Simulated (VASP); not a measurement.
Crystal: SiO2.

```
Si O
1.0
     5.01843    0.00000    0.00000
    -2.50922    4.34609    0.00000
     0.00000    0.00000    5.50950
Si O
3 6
Cartesian
  -1.1954 2.0706 1.8365
  1.3138 2.2755 0.0000
  2.3909 0.0000 3.6730
  -1.0720 3.2333 2.9695
  0.8269 3.6578 4.8060
  0.2451 1.8010 1.1330
  1.4372 1.1128 4.3765
  2.7543 2.5450 0.7035
  3.3362 0.6883 2.5400
```

* Program: VASP 6.6.1
* Task: relaxation of cell and atoms
* Functional: PBEsol
* Potentials or basis: VASP PAW PBE potentials, release 64 (Si, O)
* Cutoff: 600 eV
* k mesh: 6 × 6 × 4
* Occupations: fermi-dirac, width 0.02 eV
* Spin: no spin polarisation

At the start: pressure -2.3 GPa; volume 13.35 Å³/atom.

Task: Where does the relaxation end?

Result: Over 33 steps the energy falls by 2.3 meV/atom and the volume is 12.80 Å³/atom (-4.1 %); space group P3_221 (No. 154, to 0.1 Å) before and after.

The path:
```csv
step,energy change (eV),largest force (eV/Å),pressure (GPa),volume (Å³)
1,0.0000,0.0921,-2.30,120.17
2,0.0099,0.2291,3.24,116.87
3,-0.0107,0.0405,-0.06,118.77
4,-0.0107,0.0431,-0.01,118.74
5,-0.0111,0.0371,0.00,118.65
6,-0.0120,0.0480,0.03,118.36
7,-0.0117,0.1077,0.09,117.79
8,-0.0122,0.0735,0.06,118.11
9,-0.0124,0.0500,0.05,118.08
10,-0.0126,0.0521,0.02,118.01
11,-0.0126,0.0591,0.01,117.99
12,-0.0128,0.0583,0.01,117.97
13,-0.0133,0.0561,-0.03,117.90
14,-0.0143,0.0522,-0.09,117.76
15,-0.0161,0.0452,-0.24,117.48
16,-0.0183,0.0410,-0.57,116.92
17,-0.0160,0.0786,-1.40,115.81
18,-0.0187,0.0444,-0.74,116.66
19,-0.0191,0.0380,-0.63,116.52
20,-0.0200,0.0249,-0.32,116.12
21,-0.0202,0.0497,0.32,115.31
22,-0.0204,0.0338,0.06,115.64
23,-0.0205,0.0242,0.06,115.61
24,-0.0206,0.0309,0.06,115.54
25,-0.0206,0.0693,0.06,115.40
26,-0.0206,0.0500,0.06,115.47
27,-0.0207,0.0433,0.05,115.45
28,-0.0209,0.0232,0.00,115.39
29,-0.0209,0.0171,-0.08,115.27
30,-0.0210,0.0059,-0.06,115.31
31,-0.0210,0.0058,-0.03,115.28
32,-0.0210,0.0056,0.04,115.23
33,-0.0210,0.0027,0.03,115.23
```

Final structure:
```
CELL_PARAMETERS angstrom
4.94379 0.00000 0.00000
-2.47190 4.28145 0.00000
0.00000 0.00000 5.44391
ATOMIC_POSITIONS crystal
Si 0.00000 0.46949 0.33333
Si 0.53051 0.53051 0.00000
Si 0.46949 0.00000 0.66667
O 0.14418 0.73164 0.54866
O 0.58746 0.85582 0.88200
O 0.26836 0.41254 0.21533
O 0.41254 0.26836 0.78467
O 0.85582 0.58746 0.11800
O 0.73164 0.14418 0.45134
```

Caveat: the PAW data sets were made with another functional, which shifts forces and pressure a little.

Run time: the PBEsol cell relaxation behind this (9 atoms in its input) took 35 min on one MPI rank of virtual AMD Turin. Command: `mpirun -np 1 vasp_std > vasp.out`. The host was shared with other jobs, which can slow a run.
